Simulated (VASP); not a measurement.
# InAs: single point with LDA

Crystal: InAs.

```
CELL_PARAMETERS angstrom
0.00000 3.05000 3.05000
3.05000 0.00000 3.05000
3.05000 3.05000 0.00000
ATOMIC_POSITIONS crystal
In 0.00000 0.00000 0.00000
As 0.25000 0.25000 0.25000
```

```
Program             : VASP 6.6.1
Task                : single point
Functional          : LDA
Potentials or basis : VASP PAW LDA potentials, release 64 (In_d, As)
Cutoff              : 500 eV
k mesh              : 6 × 6 × 6
Occupations         : gaussian, width 0.1 eV
Spin                : no spin polarisation
```

```json
{"Pressure": "-1.8 GPa", "Band gap on the k mesh": "zero (filled and empty bands touch)"}
```

Levels at points of the mesh, in eV from the Fermi level:
| k point | band 5 | band 6 | band 7 | band 8 | band 9 | band 10 | band 11 | band 12 | band 13 | band 14 |
| --- | --- | --- | --- | --- | --- | --- | --- | --- | --- | --- |
| (0.00, 0.00, 0.00) | -14.22 | -11.78 | -0.56 | -0.03 | -0.03 | -0.03 | 3.77 | 3.77 | 3.77 | 7.15 |
| (0.50, 0.00, 0.00) | -14.22 | -10.38 | -5.74 | -0.99 | -0.99 | 0.72 | 4.55 | 4.55 | 6.61 | 8.67 |
| (0.50, 0.50, 0.00) | -14.20 | -9.86 | -5.84 | -2.29 | -2.29 | 1.42 | 1.91 | 8.80 | 8.92 | 8.92 |

It took 12 s on 1 thread of Intel Xeon 8481C, on a shared host, peak memory 0.16 GiB.

Caveat: semilocal functionals underestimate gaps, and a narrow one can read as zero; spin-orbit coupling is left out, which moves the levels of the heavy elements.
